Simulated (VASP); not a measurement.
Input of a VASP 6.6.1 run:

File INCAR:

```
SYSTEM = Ti
ALGO = Normal
EDIFF = 1E-6
ENCUT = 500
GGA = PE
GGA_COMPAT = .FALSE.
ISIF = 2
ISMEAR = -1
LASPH = .TRUE.
LCHARG = .FALSE.
LDAU = .TRUE.
LDAUJ = 0
LDAUL = 2
LDAUPRINT = 1
LDAUTYPE = 2
LDAUU = 2
LMAXMIX = 4
LREAL = .FALSE.
LWAVE = .FALSE.
NBANDS = 19
NELM = 200
PREC = Accurate
SIGMA = 0.1
```

File KPOINTS:

```
k-points
0
G
  6 6 4
  0 0 0
```

The input POSCAR:

```
Ti
1.0
    2.9443888584      0.0000000000      0.0000000000
   -1.4721944292      2.5499155500      0.0000000000
    0.0000000000      0.0000000000      4.6801206153
Ti
2
Direct
    0.4498511621      0.6668672226      0.9672895947
    0.7831844954      0.3335338892      0.4672895947
```

Potentials or basis: VASP PAW PBE potentials, release 64 (Ti_sv).

Run with:

```sh
$ cat potpaw_PBE.64/Ti_sv/POTCAR > POTCAR
$ mpirun -np 1 vasp_std > vasp.out
```

(1) Predict the band gap on the k mesh.

(2) Estimate the pressure.

## Answers

(1) zero (bands 12 and 13 overlap by 1.14 eV).

(2) 3.2 GPa.

Caveat: the k points lie up to 0.41 Å⁻¹ apart, too coarse for converged energies and pressures of a metal; U without spin polarisation on a metal has little footing; the U is typed as a test and isn't derived for this compound.

The PBE+U single point behind this (2 atoms in its input) took 11 s of wall time on one MPI rank of Intel Xeon Platinum 8259CL (Skylake/Cascade Lake). The host was shared with other jobs, which can slow a run.
